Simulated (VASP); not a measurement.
# Si (Fd-3m) in VASP: relaxation of cell and atoms with LDA

Aim: the relaxation of cell and atoms of Si with LDA.

Everything below comes from runs of VASP 6.6.1. Logs are shortened: lines on timing, memory, paths and dates and some standing lists are left out, and cuts for length are marked.

**1. The cell of the first run**

The structure is cubic, space group Fd-3m (No. 227). Conventional cell: a = 5.437 Å, b = 5.437 Å, c = 5.437 Å, α = 90.00°, β = 90.00°, γ = 90.00°. Within 3.1 Å of Si (site symmetry -43m) lie 4 Si at 2.35 Å.

**2. Relaxation of cell and atoms, LDA**

INCAR

```
PREC     = Accurate       # precision mode
ENCUT    = 500            # plane-wave cutoff, eV
EDIFF    = 1E-7           # SCF threshold, eV
ISMEAR   = 0              # smearing method
SIGMA    = 0.02           # smearing width, eV
LREAL    = F              # projectors in reciprocal space
LASPH    = T              # aspherical terms in the spheres
NELM     = 120            # most SCF steps
ALGO     = Normal         # electronic algorithm
ISIF     = 3              # what is computed and relaxed
LWAVE    = F              # write WAVECAR
LCHARG   = F              # write CHGCAR
IBRION   = 2              # ionic algorithm
NSW      = 100            # ionic steps
EDIFFG   = -0.002         # ionic threshold
GGA_COMPAT= F            
NELMIN   = 4
```

KPOINTS

```
regular mesh
0
Gamma
  12 12 12
```

POSCAR

```
Si
1.0
    0.0000000000      2.7185000000      2.7185000000
    2.7185000000      0.0000000000      2.7185000000
    2.7185000000      2.7185000000      0.0000000000
Si
2
Direct
    0.5000000000      0.5000000000      0.5000000000
    0.7500000000      0.7500000000      0.7500000000
```

Potentials or basis: VASP PAW LDA potentials, release 64 (Si).

The run is started by

```
> cat potpaw_LDA.64/Si/POTCAR > POTCAR
> mpirun -np 1 vasp_std > vasp.out
```

OUTCAR:

```text
PREC = Accurate
   ENCUT = 500
   EDIFF = 1E-7
   ISMEAR = 0
   LREAL = F
   LASPH = T
   NELM = 120
   ISIF = 3
   IBRION = 2
   NSW = 100
   EDIFFG = -0.002
   NELMIN = 4

 ion  position               nearest neighbor table
   1  0.500  0.500  0.500-   2 2.35   2 2.35   2 2.35   2 2.35
   2  0.750  0.750  0.750-   1 2.35   1 2.35   1 2.35   1 2.35

  LATTYP: Found a face centered cubic cell.
 ALAT       =     5.4370000000

  Lattice vectors:

 A1 = (   0.0000000000,   2.7185000000,   2.7185000000)
 A2 = (   2.7185000000,   0.0000000000,   2.7185000000)
 A3 = (   2.7185000000,   2.7185000000,   0.0000000000)

Analysis of symmetry for initial positions (statically):
=====================================================================
 Subroutine PRICEL returns:
 Original cell was already a primitive cell.

 Routine SETGRP: Setting up the symmetry group for a
 face centered cubic supercell.

 Subroutine GETGRP returns: Found 48 space group operations
 (whereof 24 operations were pure point group operations)
 out of a pool of 48 trial point group operations.

The static configuration has the point symmetry T_d .
 The point group associated with its full space group is O_h .

Analysis of symmetry for dynamics (positions and initial velocities):
=====================================================================
 Subroutine PRICEL returns:
 Original cell was already a primitive cell.

 Routine SETGRP: Setting up the symmetry group for a
 face centered cubic supercell.

 Subroutine GETGRP returns: Found 48 space group operations
 (whereof 24 operations were pure point group operations)
 out of a pool of 48 trial point group operations.

The dynamic configuration has the point symmetry T_d .
 The point group associated with its full space group is O_h .

 Subroutine INISYM returns: Found 48 space group operations
 (whereof 24 operations are pure point group operations),
 and found     1 'primitive' translations

----------------------------------------------------------------------------------------

                                     Primitive cell

  volume of cell :      40.1807

  direct lattice vectors                    reciprocal lattice vectors
     0.000000000  2.718500000  2.718500000    -0.183924959  0.183924959  0.183924959
     2.718500000  0.000000000  2.718500000     0.183924959 -0.183924959  0.183924959
     2.718500000  2.718500000  0.000000000     0.183924959  0.183924959 -0.183924959

  length of vectors
     3.844539569  3.844539569  3.844539569     0.318567373  0.318567373  0.318567373

  position of ions in fractional coordinates (direct lattice)
     0.500000000  0.500000000  0.500000000
     0.750000000  0.750000000  0.750000000

  ion indices of the primitive-cell ions
   primitive index   ion index
                 1           1
                 2           2

----------------------------------------------------------------------------------------

 KPOINTS: regular mesh

Automatic generation of k-mesh.
 Grid dimensions read from file:
 generate k-points for:   12   12   12

 Generating k-lattice:

  Cartesian coordinates                     Fractional coordinates (reciprocal lattice)
    -0.015327080  0.015327080  0.015327080     0.083333333  0.000000000  0.000000000
     0.015327080 -0.015327080  0.015327080     0.000000000  0.083333333  0.000000000
     0.015327080  0.015327080 -0.015327080     0.000000000  0.000000000  0.083333333

  Length of vectors
     0.026547281  0.026547281  0.026547281

  Shift w.r.t. Gamma in fractional coordinates (k-lattice)
     0.000000000  0.000000000  0.000000000

 Subroutine IBZKPT returns following result:
 ===========================================

 Found     72 irreducible k-points:

 Following reciprocal coordinates:
            Coordinates               Weight
  0.000000  0.000000  0.000000      1.000000
  0.083333  0.000000  0.000000      8.000000
  0.166667  0.000000  0.000000      8.000000
  0.250000  0.000000  0.000000      8.000000
  0.333333  0.000000  0.000000      8.000000
  0.416667  0.000000  0.000000      8.000000
[... 16 lines left out ...]
  0.500000  0.166667  0.000000     24.000000
 -0.416667  0.166667  0.000000     24.000000
 [... further k-points ...]
   k-points           NKPTS =     72   k-points in BZ     NKDIM =     72   number of bands    NBANDS=      8
   number of dos      NEDOS =    301   number of ions     NIONS =      2
   total plane-waves  NPLWV =  21952
   dimension x,y,z NGX =    28 NGY =   28 NGZ =   28
   dimension x,y,z NGXF=    56 NGYF=   56 NGZF=   56
   ions per type =               2
   NGX,Y,Z   is equivalent  to a cutoff of  12.11, 12.11, 12.11 a.u.
   NGXF,Y,Z  is equivalent  to a cutoff of  24.22, 24.22, 24.22 a.u.
 SYSTEM =  unknown system
   PREC   = accura    normal or accurate (medium, high low for compatibility)
   ISTART =      0    job   : 0-new  1-cont  2-samecut
   ICHARG =      2    charge: 1-file 2-atom 10-const
   ISPIN  =      1    spin polarized calculation?
   LNONCOLLINEAR =      F non collinear calculations
   LSORBIT =      F    spin-orbit coupling
   LASPH  =      T    aspherical Exc in radial PAW
   ENCUT  =  500.0 eV  36.75 Ry    6.06 a.u.   7.01  7.01  7.01*2*pi/ulx,y,z
   NELM   =    120;   NELMIN=  4; NELMDL= -5     # of ELM steps
   EDIFF  = 0.1E-06   stopping-criterion for ELM
   LREAL  =      F    real-space projection
   EDIFFG = -.2E-02   stopping-criterion for IOM
   NSW    =    100    number of steps for IOM
   IBRION =      2    ionic relax: 0-MD 1-quasi-New 2-CG
   NFREE  =      1    steps in history (QN), initial steepest desc. (CG)
   ISIF   =      3    stress and relaxation
   ISYM   =      2    0-nonsym 1-usesym 2-fastsym
   POTIM  = 0.5000    time-step for ionic-motion
   TEBEG  =    0.0;   TEEND  =   0.0 temperature during run
   PSTRESS=    0.0 pullay stress
   NELECT =       8.0000    total number of electrons
   NUPDOWN=      -1.0000    fix difference up-down
   EMIN   =  10.00;   EMAX   =-10.00  energy-range for DOS
   EFERMI =   0.00;   METHOD = LEGACY
   ISMEAR =     0;   SIGMA  =   0.02  broadening in eV -4-tet -1-fermi 0-gaus
   EFERMI_NEDOS =   21; number of points for ismear=-14 and -15
   IALGO  =     38    algorithm
   IMIX   =      4    mixing-type and parameters
     AMIX     =   0.40;   BMIX     =  1.00
     AMIX_MAG =   1.60;   BMIX_MAG =  1.00
  volume/ion in A,a.u.               =      20.09       135.58
  Fermi-wavevector in a.u.,A,eV,Ry     =   0.955943  1.806471 12.433381  0.913828
  Thomas-Fermi vector in A             =   2.084827
   LORBIT       =      0    0 simple, 1 ext, 2 COOP (PROOUT), +10 PAW based schemes
   GGA     = CA    functional components
   LHFCALC =     F    Hartree Fock is set to
   AEXX    =    0.0000 exact exchange contribution
   IVDW    =     0    specifies the selected vdW correction
   LEPSILON=     F    determine dielectric tensor
   LRPA    =     F    only Hartree local field effects (RPA)
 conjugate gradient relaxation of ions
 non-spin polarized calculation
 Gauss-broadening in eV      SIGMA  =   0.02
  energy-cutoff  :      500.00
  volume of cell :       40.18
 maximum number of plane-waves:      1036
   NGX = 13   NGY = 13   NGZ = 13

--------------------------------------- Ionic step        1  -------------------------------------------

 number of electron       8.0000001 magnetization

 Free energy of the ion-electron system (eV)
  ---------------------------------------------------
  ext. energy  EPLUGINS =         0.00000000
  ---------------------------------------------------
  free energy    TOTEN  =       -11.91557607 eV

  energy without entropy =      -11.91557607  energy(sigma->0) =      -11.91557607

------------------------ aborting loop because EDIFF is reached ----------------------------------------

  FORCE on cell =-STRESS in cart. coord.  units (eV):
  Direction    XX          YY          ZZ          XY          YZ          ZX
  --------------------------------------------------------------------------------------
  -------------------------------------------------------------------------------------
  Total       -0.4408217     -0.4408217     -0.4408217      0.0000000     -0.0000000     -0.0000000
  in kB      -17.5774367    -17.5774367    -17.5774367      0.0000000     -0.0000000     -0.0000000
  external PRESSURE =     -17.5774367 kB  Pullay stress =       0.0000000 kB
[... 57 lines left out ...]
  energy  without entropy=      -11.9177082310  energy(sigma->0) =      -11.91770823

--------------------------------------- Ionic step        3  -------------------------------------------

 number of electron       8.0000001 magnetization

 Free energy of the ion-electron system (eV)
  ---------------------------------------------------
  ext. energy  EPLUGINS =         0.00000000
  ---------------------------------------------------
  free energy    TOTEN  =       -11.91978168 eV

  energy without entropy =      -11.91978168  energy(sigma->0) =      -11.91978168

 E-fermi :   6.0137     XC(G=0):  -9.6639

 val. band max:        5.9281628771   @ k =   0.0000   0.0000   0.0000
 cond. band min:       6.3710253250   @ k =   0.4167   0.4167   0.0000
 fundamental gap:      0.4428624480
 Fermi energy:         6.0137011325

 k-point     1 :       0.0000    0.0000    0.0000
  band No.  band energies     occupation
      1      -6.1350      2.00000
      2       5.9282      2.00000
      3       5.9282      2.00000
      4       5.9282      2.00000
      5       8.4589      0.00000
      6       8.4589      0.00000
      7       8.4589      0.00000
      8       9.3148      0.00000
[... 243 lines left out ...]
 k-point    24 :      -0.4167    0.1667    0.0000
  band No.  band energies     occupation
      1      -3.4819      2.00000
      2      -0.9145      2.00000
      3       2.8839      2.00000
      4       4.3161      2.00000
      5       8.0363      0.00000
      6       9.9459      0.00000
      7      10.2851      0.00000
      8      13.8598      0.00000

 [... further k-points ...]

------------------------ aborting loop because EDIFF is reached ----------------------------------------

  FORCE on cell =-STRESS in cart. coord.  units (eV):
  Direction    XX          YY          ZZ          XY          YZ          ZX
  --------------------------------------------------------------------------------------
  -------------------------------------------------------------------------------------
  Total       -0.0003450     -0.0003450     -0.0003450     -0.0000000     -0.0000000     -0.0000000
  in kB       -0.0140204     -0.0140204     -0.0140204     -0.0000000     -0.0000000     -0.0000000
  external PRESSURE =      -0.0140204 kB  Pullay stress =       0.0000000 kB
[... 17 lines left out ...]
  FREE ENERGIE OF THE ION-ELECTRON SYSTEM (eV)
  ---------------------------------------------------
  free  energy   TOTEN  =       -11.9197816831 eV

  energy  without entropy=      -11.9197816831  energy(sigma->0) =      -11.91978168

 reached required accuracy - stopping structural energy minimisation
```

Run time: 38 s. Hardware: 1 thread of Intel Xeon 8481C, shared host; peak memory 0.14 GiB.

What came out:

- Free energy: -11.9198 eV
- Relaxed volume: 19.71 Å³/atom
- Relaxed cell: a = 3.820 Å, b = 3.820 Å, c = 3.820 Å, α = 60.00°, β = 60.00°, γ = 60.00°
- Space group after relaxing (to 0.1 Å): Fd-3m (No. 227)
- Energy gained by relaxing: 2.1 meV/atom
- Ionic steps: 3
- Pressure after relaxing: 0.0 GPa
- Band gap on the k mesh: 0.44 eV (least direct gap 2.53 eV)

The path:
```tsv
step	energy change (eV)	largest force (eV/Å)	pressure (GPa)	volume (Å³)
1	0.0000	0.0000	-1.76	40.18
2	-0.0021	0.0000	1.31	38.91
3	-0.0042	0.0000	0.00	39.43
```

Final structure:
```yaml
crystal:
  lattice:
    - [0.00000, 2.70141, 2.70141]
    - [2.70141, 0.00000, 2.70141]
    - [2.70141, 2.70141, 0.00000]
  atoms:
    - { symbol: Si, position: [0.50000, 0.50000, 0.50000] }
    - { symbol: Si, position: [0.75000, 0.75000, 0.75000] }
```

A k mesh can miss the band edges. LDA usually gives volumes a few per cent too small.
